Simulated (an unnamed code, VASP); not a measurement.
BiB: VASP beside the unnamed code

```
B Bi
1.0
     0.00000    2.74487    2.74487
     2.74487    0.00000    2.74487
     2.74487    2.74487    0.00000
B Bi
1 1
Direct
  0.00000 0.00000 0.00000
  0.25000 0.25000 0.25000
```

Alike in both runs: task single point; functional PBE0; k mesh 6 × 6 × 6; no spin polarisation.

|  | VASP | unnamed code |
| --- | --- | --- |
| version | VASP 6.6.1 | unnamed code |
| potentials or method | VASP PAW PBE potentials, release 64 (B, Bi_d) | plane waves, PAW |
| plane-wave cutoff (eV) | 520 | 420 |
| occupations | gaussian, width 0.01 eV | fixed |
| valence electrons in the cell | 18 | 18 |

VASP gave:

* gap on the k mesh at the Fermi level (eV): 1.54
* pressure (GPa): -2.1

Question: Estimate the unnamed code's values.

Answer: gap on the k mesh at the Fermi level (eV): 1.52; pressure (GPa): -2.0.

The unnamed code's warnings: stress exchange threshold loose, stress scf threshold loose.

Spin-orbit coupling is off throughout.
